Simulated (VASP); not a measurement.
Wanted: the native input for a VASP 6.6.1 run.

```yaml
Task: single point
Functional: PBEsol
Potentials_or_basis: VASP PAW PBE potentials, release 64 (Hf_pv)
Cutoff: 500 eV
k_mesh: 22 × 22 × 22
Occupations: gaussian, width 0.1 eV
Spin: no spin polarisation
Dipole_correction: no
Further_INCAR_settings: ALGO = Normal; EDIFF = 1e-06; NBANDS = 11
```

The structure of Hf lies in POSCAR:

```
Hf
1.0
    0.0000000000      2.2092160798      2.2092160798
    2.2092160798      0.0000000000      2.2092160798
    2.2092160798      2.2092160798      0.0000000000
Hf
1
Direct
    0.0000000000      0.0000000000      0.0000000000
```

This isn't the form of Hf at room conditions, which is hcp.

These files were run (other wordings do the same):

INCAR

```
  PREC = Accurate
  ENCUT = 500
  EDIFF = 1E-6
  ISMEAR = 0
  SIGMA = 0.1
  LREAL = F
  LASPH = T
  NELM = 120
  ALGO = Normal
  ISIF = 2
  LWAVE = F
  LCHARG = F
  GGA = PS
  NBANDS = 11
  GGA_COMPAT = F
```

KPOINTS

```
Automatic mesh
0
Gamma
  22 22 22
```

Potentials or basis: VASP PAW PBE potentials, release 64 (Hf_pv).

Run with:

```console
$ cat potpaw_PBE.64/Hf_pv/POTCAR > POTCAR
$ mpirun -np 1 vasp_std > vasp.out
```

Results of the run:

* Pressure: -0.4 GPa
* Band gap on the k mesh: zero (bands 5 and 6 overlap by 2.04 eV)

Caveat: the PAW data sets were made with another functional, which shifts forces and pressure a little; spin-orbit coupling is left out, which moves the levels of the heavy elements.

Wall time 47 s on 1 thread of Intel(R) Xeon(R) Processor (Emerald Rapids), on a shared host, peak memory 0.2 GiB.
